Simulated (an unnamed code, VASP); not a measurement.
Two plane-wave programs on CdI2

```xyz
3
Lattice="4.3297 0.0000 0.0000 -2.1649 3.7496 0.0000 0.0000 0.0000 7.8151" Properties=species:S:1:pos:R:3 pbc="T T T"
Cd    0.0000    0.0000    0.0000
I     0.0000    2.4998    1.7189
I     2.1649    1.2499    6.0962
```

Alike in both runs: task relaxation of cell and atoms; functional PBE; k mesh 10 × 10 × 6; occupations gaussian, width 0.05 eV; no spin polarisation.

|  | VASP | unnamed code |
| --- | --- | --- |
| version | VASP 6.6.1 | unnamed code |
| potentials or method | VASP PAW PBE potentials, release 64 (Cd, I) | scalar-relativistic, plane waves, PAW |
| plane-wave cutoff (eV) | 500 | 420 |
| valence electrons in the cell | 26 | 54 |

The unnamed code gave:

* gap on the k mesh at the Fermi level, each at its own relaxed structure (eV): 2.43
* relaxed volume (Å³/atom): 42.29
* relaxed length of the cell vector where the two differ most in proportion (Å): 4.330

**Question.** What did VASP give for the same quantities?

**Answer.** gap on the k mesh at the Fermi level, each at its own relaxed structure (eV): 2.42; relaxed volume (Å³/atom): 42.43; relaxed length of the cell vector where the two differ most in proportion (Å): 4.335.

VASP's potentials hold 26 valence electrons a cell and the unnamed code's 54, so a difference there can come from the potentials and not from the codes.

Spin-orbit coupling is off throughout.

Run times:

|  | VASP | unnamed code |
| --- | --- | --- |
| wall time | not given | 8.3 s |
| run on | 1 core | 4 threads |
| processor | Intel Xeon 6975P-C (Granite Rapids) | Arm Neoverse V2 |
| launch command | `mpirun -np 1 vasp_std > vasp.out` | `dft run input.yaml --threads 4 --pin off --max-ram 7168MiB --backend cpu --events-out ev --progress --plain --runs-dir out` |

Each time is that of a single run on a shared host, so it is rough. The unnamed code's time covers its whole relaxation, of 2 steps. The unnamed code was a development build. These times show the scale of the cost.
